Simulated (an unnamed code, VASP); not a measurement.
GaSb5P: VASP beside the unnamed code

INCAR

```
PREC = Accurate
ENCUT = 600
EDIFF = 1E-6
ISMEAR = 0
SIGMA = 0.2
LREAL = F
LASPH = T
NELM = 60
ALGO = Normal
ISIF = 3
LWAVE = F
LCHARG = F
GGA = PE
IBRION = 2
NSW = 36
EDIFFG = -0.08
```

The input KPOINTS:

```
regular mesh
0
Gamma
  3 3 4
```

Contents of POSCAR:

```
GaSb5P
1.0
    6.3008008500      0.0000000000      0.0000000000
    0.0000000000      6.3008008500      0.0000000000
    0.0000000000      0.0000000000      4.7065286200
Ga Sb P
1 5 1
Direct
    0.5000000000      0.5000000000      0.0000000000
    0.8119336100      0.8119336100      0.5000000000
    0.1880663900      0.1880663900      0.5000000000
    0.1880663900      0.8119336100      0.5000000000
    0.8119336100      0.1880663900      0.5000000000
    0.5000000000      0.5000000000      0.5000000000
    0.0000000000      0.0000000000      0.0000000000
```

Input for the unnamed code:

```yaml
crystal:
  lattice:
    - [6.30080085, 0.0, 0.0]
    - [0.0, 6.30080085, 0.0]
    - [0.0, 0.0, 4.70652862]
  atoms:
    - { symbol: Ga, position: [0.5, 0.5, 0.0] }
    - { symbol: Sb, position: [0.81193361, 0.81193361, 0.5] }
    - { symbol: Sb, position: [0.18806639, 0.18806639, 0.5] }
    - { symbol: Sb, position: [0.18806639, 0.81193361, 0.5] }
    - { symbol: Sb, position: [0.81193361, 0.18806639, 0.5] }
    - { symbol: Sb, position: [0.5, 0.5, 0.5] }
    - { symbol: P, position: [0.0, 0.0, 0.0] }
basis:
  ecutwfc: 420
kpoints:
  mp_grid: { grid: [3, 3, 4] }
hamiltonian:
  xc: pbe
scf:
  occupations: { method: gaussian, width: 0.2 }
  lower_state_search: "off"
output:
  forces: true
  stress: true
  eigenvalues: true
relax:
  adjacent_minimum: "off"
  f_tol: 0.08
  max_steps: 16
  cell: { stress_tol: 0.8 }
```

Alike in both runs: task relaxation of cell and atoms; functional PBE; k mesh 3 × 3 × 4; occupations gaussian, width 0.2 eV; no spin polarisation.

|  | VASP | unnamed code |
| --- | --- | --- |
| version | VASP 6.6.1 | unnamed code |
| potentials or method | VASP PAW PBE potentials, release 64 (Ga_d, Sb, P) | scalar-relativistic, plane waves, PAW |
| plane-wave cutoff (eV) | 600 | 420 |
| valence electrons in the cell | 43 | 93 |

The unnamed code gave:

```
gap on the k mesh at the Fermi level, each at its own relaxed structure (eV)  : none
relaxed volume (Å³/atom)                                                      : 40.25
relaxed length of the cell vector where the two differ most in proportion (Å) : 5.292
```

What did VASP give for the same quantities?

gap on the k mesh at the Fermi level, each at its own relaxed structure (eV): none; relaxed volume (Å³/atom): 40.74; relaxed length of the cell vector where the two differ most in proportion (Å): 5.341.

A gap of «none» marks a metal or a gap that the smearing closes. VASP's potentials hold 43 valence electrons a cell and the unnamed code's 93, so a difference there can come from the potentials and not from the codes.

Neither program's run includes spin-orbit coupling. Noted on VASP's run: the volume moved by over 15 %.

Time and hardware:

|  | VASP | unnamed code |
| --- | --- | --- |
| wall time | not given | 89 s |
| run on | 1 core | 1 thread |
| processor | Intel Xeon Platinum 8175M (Skylake/Cascade Lake) | Arm Neoverse V2 |
| launch command | `mpirun -np 1 vasp_std > vasp.out` | `dft run input.yaml --threads 1 --pin off --max-ram 2560MiB --backend cpu --events-out ev --progress --plain --runs-dir out` |

Each run was timed once on a shared host, so it is rough. The unnamed code's time covers its whole relaxation, of 9 steps. The unnamed code was a development build.
